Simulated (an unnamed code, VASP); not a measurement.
## Zr2HS4 in VASP and in the unnamed code

```xyz
14
Lattice="7.2977 0.0000 0.0000 -3.6488 6.3200 0.0000 0.0000 0.0000 20.9172" Properties=species:S:1:pos:R:3 pbc="T T T"
S     1.8244    1.0533    4.0000
S     0.0000    4.2133    4.0000
S     5.4733    1.0533    4.0000
S     3.6488    4.2133    4.0000
S     0.0000    2.1067    6.9172
S    -1.8244    5.2666    6.9172
S     3.6488    2.1067    6.9172
S     1.8244    5.2666    6.9172
Zr    0.0000    0.0000    5.4586
Zr   -1.8244    3.1600    5.4586
Zr    3.6488    0.0000    5.4586
Zr    1.8244    3.1600    5.4586
H    -1.1475    4.8758    8.0072
H     1.1475    3.5508    8.0072
```

Alike in both runs: task single point; functional PBE; dispersion D3(BJ); k mesh 6 × 6 × 1; occupations gaussian, width 0.05 eV; no spin polarisation.

|  | VASP | unnamed code |
| --- | --- | --- |
| version | VASP 6.6.1 | unnamed code |
| potentials or method | VASP PAW PBE potentials, release 64 (S, Zr_sv, H) | scalar-relativistic, plane waves, PAW |
| plane-wave cutoff (eV) | 400 | 420 |
| valence electrons in the cell | 98 | 98 |

|  | VASP | unnamed code | unnamed code less VASP |
| --- | --- | --- | --- |
| gap on the k mesh at the Fermi level (eV) | none | none | - |
| rms of the force components (eV/Å) | 0.430 | 0.428 | -0.0024 |

A gap of «none» marks a metal or a gap that the smearing closes.

How long it took:

|  | VASP | unnamed code |
| --- | --- | --- |
| wall time | not given | 51 s |
| run on | 1 core | 2 threads |
| processor | Intel Xeon Platinum 8488C (Sapphire Rapids) | Arm Neoverse V1 |
| launch command | `mpirun -np 1 vasp_std > vasp.out` | `dft run input.yaml --threads 2 --pin off --max-ram 6144MiB --backend cpu --events-out ev --progress --plain --runs-dir out` |

Each run was timed once on a shared host, so it is rough. A time includes anything else that the run computed. The unnamed code was a development build. These times show the scale of the cost.
